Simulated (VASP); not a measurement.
Input of a VASP 6.6.1 run:

The input INCAR:

```
  PREC = Accurate
  ENCUT = 520
  EDIFF = 1E-6
  ISMEAR = 0
  SIGMA = 0.05
  LREAL = Auto
  LASPH = True
  NELM = 80
  ALGO = Normal
  ISIF = 2
  LWAVE = False
  LCHARG = False
  GGA = PE
  NBANDS = 72
```

Contents of KPOINTS:

```
Automatic mesh
0
Gamma
  2 2 2
```

Contents of POSCAR:

```
Al
1.0
    8.1000000000      0.0000000000      0.0000000000
    0.0000000000      8.1000000000      0.0000000000
    0.0000000000      0.0000000000      8.1000000000
Al
33
Direct
    0.4971979012     -0.0025574074     -0.0025588889
    0.7500320988      0.2503079012      0.0027718519
    0.7500320988      0.0027728395      0.2503090123
    0.0028533333     -0.0026455556     -0.0026470370
    0.2499737037      0.2501575309      0.0153192593
    0.4970569136      0.5031502469     -0.0026981481
    0.7499366667      0.7502143210      0.0153201235
    0.2499737037      0.0153182716      0.2501537037
    0.5025139506      0.2503074074      0.2503083951
    0.7500324691      0.4977337037      0.2503080247
    0.4970522222     -0.0027013580      0.5031530864
    0.7500324691      0.2503069136      0.4977333333
    0.7499366667      0.0153195062      0.7502122222
    0.0029956790      0.5032393827     -0.0027879012
    0.2500691358      0.7503597531      0.0588809877
   -0.0025167901      0.2503076543      0.2503087654
    0.2499734568      0.4852502469      0.2501512346
    0.5150508642      0.7502150617      0.2501522222
    0.0030003704     -0.0027912346      0.5032423457
    0.2499734568      0.2501551852      0.4852502469
    0.4969154321      0.5032928395      0.5032911111
    0.7499369136      0.7502155556      0.4852485185
    0.2500691358      0.0588930864      0.7503625926
    0.5150511111      0.2501561728      0.7502129630
    0.7499369136      0.4852483951      0.7502134568
   -0.0150102469      0.7502145679      0.2501523457
    0.0031385185      0.5033837037      0.5033819753
    0.2500691358      0.7503612346      0.4409543210
   -0.0150106173      0.2501561728      0.7502125926
    0.2500691358      0.4409654321      0.7503640741
    0.5587620988      0.7503597531      0.7503625926
   -0.0591854321      0.7503598765      0.7503628395
    0.2497088889      0.7497917284      0.7497759259
```

Potentials or basis: VASP PAW PBE potentials, release 64 (Al).

The run is started by

```console
$ cat potpaw_PBE.64/Al/POTCAR > POTCAR
$ mpirun -np 1 vasp_std > vasp.out
```

**Question.** What does it give for the band gap on the k mesh?

**Answer.** Zero (an odd number of electrons rules out a gap without spin polarisation).

**Question.** Predict the pressure.

**Answer.** 4.7 GPa.

**Question.** Estimate the largest force.

**Answer.** 0.013 eV/Å.

Forces on the atoms (eV/Å):
```
Al  -0.007 -0.008 -0.008
Al   0.000 -0.001 -0.010
Al   0.000 -0.010 -0.001
Al   0.006 -0.008 -0.008
Al   0.000  0.000 -0.007
Al  -0.005  0.005 -0.006
Al   0.000  0.001 -0.007
Al   0.000 -0.007  0.000
Al  -0.011  0.000  0.000
Al   0.000  0.011 -0.001
Al  -0.005 -0.006  0.005
Al   0.000 -0.001  0.011
Al   0.000 -0.007  0.001
Al   0.006  0.006 -0.004
Al   0.000  0.003  0.001
Al   0.011  0.000  0.000
Al   0.000  0.007  0.001
Al  -0.007  0.000 -0.001
Al   0.006 -0.004  0.006
Al   0.000  0.000  0.007
Al  -0.004  0.004  0.004
Al   0.000  0.000  0.006
Al   0.000  0.001  0.003
Al  -0.007 -0.001  0.000
Al   0.000  0.006  0.000
Al   0.008  0.000 -0.001
Al   0.003  0.005  0.005
Al   0.000  0.002 -0.001
Al   0.008 -0.001  0.000
Al   0.000 -0.001  0.002
Al   0.002  0.001  0.001
Al   0.001  0.001  0.001
Al  -0.002  0.000  0.000
```

Caveat: the k points lie up to 0.39 Å⁻¹ apart, too coarse for converged energies and pressures of a metal.

The PBE single point behind this (33 atoms in its input) took 10 min of wall time on one MPI rank of AMD EPYC 7571. The host was shared with other jobs, which can slow a run.
